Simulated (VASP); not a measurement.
In:

```
In
1.0
    -1.62547    1.62547    2.47370
     1.62547   -1.62547    2.47370
     1.62547    1.62547   -2.47370
In
1
Direct
  0.00000 0.00000 0.00000
```

* Program: VASP 6.6.1
* Task: relaxation of cell and atoms
* Functional: LDA
* Potentials or basis: VASP PAW LDA potentials, release 64 (In_d)
* Cutoff: 500 eV
* k mesh: 10 × 10 × 10
* Occupations: fermi-dirac, width 0.1 eV
* Spin: no spin polarisation

At the start: pressure -2.6 GPa; volume 26.14 Å³/atom.

How do energy, volume and symmetry change on relaxing?

Over 8 steps the energy falls by 22.1 meV/atom and the volume is 24.71 Å³/atom (-5.5 %); space group I4/mmm (No. 139, to 0.1 Å) before, Fm-3m (No. 225, to 0.1 Å).

The path:
| step | energy change (eV) | largest force (eV/Å) | pressure (GPa) | volume (Å³) |
| --- | --- | --- | --- | --- |
| 1 | 0.0000 | 0.0000 | -2.57 | 26.14 |
| 2 | -0.0162 | 0.0000 | 0.12 | 24.59 |
| 3 | -0.0163 | 0.0000 | 0.28 | 24.50 |
| 4 | -0.0190 | 0.0000 | 0.24 | 24.52 |
| 5 | -0.0221 | 0.0000 | 0.21 | 24.55 |
| 6 | -0.0221 | 0.0000 | 0.19 | 24.55 |
| 7 | -0.0221 | 0.0000 | 0.20 | 24.55 |
| 8 | -0.0221 | 0.0000 | -0.16 | 24.71 |

Final structure:
```
In
1.0
    -1.63520    1.63520    2.31078
     1.63520   -1.63520    2.31078
     1.63520    1.63520   -2.31078
In
1
Direct
  0.00000 0.00000 0.00000
```

Timing: the LDA cell relaxation behind this needed 75 s on one MPI rank of Intel Xeon 8481C. Launch command: `mpirun -np 1 vasp_std > vasp.out`. The host was shared with other jobs, which can slow a run.
